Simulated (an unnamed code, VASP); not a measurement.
**Two plane-wave programs on NbSi**

```
Nb Si
1.0
     0.00000    2.57609    2.57609
     2.57609    0.00000    2.57609
     2.57609    2.57609    0.00000
Nb Si
1 1
Direct
  0.00000 0.00000 0.00000
  0.50000 0.50000 0.50000
```

Change from the starting cell: species swapped into the YP type (Fm-3m, No. 225).

Alike in both runs: functional PBE; k mesh 6 × 6 × 6; occupations gaussian, width 0.1 eV; no spin polarisation.

The unnamed code relaxed the structure, and its values are those at the end. VASP's run is a single point on that final structure, the one shown.

|  | VASP | unnamed code |
| --- | --- | --- |
| version | VASP 6.6.1 | unnamed code |
| potentials or method | VASP PAW PBE potentials, release 64 (Nb_sv, Si), cutoff 500 eV | scalar-relativistic, plane waves, PAW |
| valence electrons in the cell | 17 | 17 |

The unnamed code gave:

* gap on the k mesh at the Fermi level (eV): none
* pressure (GPa): -0.1

**Question.** What did VASP give for the same quantities?

**Answer.** gap on the k mesh at the Fermi level (eV): none; pressure (GPa): -0.4.

A gap of «none» marks a metal or a gap that the smearing closes.

Time and hardware:

- unnamed code: 2.8 s of wall time on 1 thread of an Arm Neoverse V1, started by `dft run input.yaml --threads 1 --pin off --max-ram 2048MiB --backend cpu --events-out ev --progress --plain --runs-dir out`.

Each time is that of a single run on a host shared with other jobs, which can slow it. The unnamed code's time covers its whole relaxation, of 4 steps. The unnamed code was a development build. These times show the scale of the cost.
